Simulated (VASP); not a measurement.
A run of VASP 6.6.1 is set up as follows.

Contents of INCAR:

```
  ALGO = Normal
  EDIFF = 1E-6
  ENCUT = 500
  GGA = RP
  GGA_COMPAT = False
  ISIF = 2
  ISMEAR = -1
  LASPH = True
  LCHARG = False
  LREAL = False
  LWAVE = False
  NBANDS = 15
  NELM = 120
  PREC = Accurate
  SIGMA = 0.05
```

Contents of KPOINTS:

```
k-points
0
Gamma
  6 6 6
```

File POSCAR:

```
CsBr
1.0
    0.0000000000      3.8196396943      3.8196396943
    3.8196396943      0.0000000000      3.8196396943
    3.8196396943      3.8196396943      0.0000000000
Cs Br
1 1
Direct
    0.0000000000      0.0000000000      0.0000000000
    0.5000000000      0.5000000000      0.5000000000
```

Potentials or basis: VASP PAW PBE potentials, release 64 (Cs_sv, Br).

Launch:

```bash
$ cat potpaw_PBE.64/Cs_sv/POTCAR potpaw_PBE.64/Br/POTCAR > POTCAR
$ mpirun -np 1 vasp_std > vasp.out
```

Q: Estimate the pressure.

A: 0.0 GPa.

Q: Predict the band gap on the k mesh.

A: 4.30 eV.

Caveat: the PAW data sets were made with another functional, which shifts forces and pressure a little; spin-orbit coupling is left out, which moves the levels of the heavy elements. A k mesh can miss the band edges.

Cost: the RPBE single point behind this (2 atoms in its input) took 24 s of wall time on one MPI rank of AMD EPYC 7R13 (Zen 3). The host was shared with other jobs, which can slow a run.
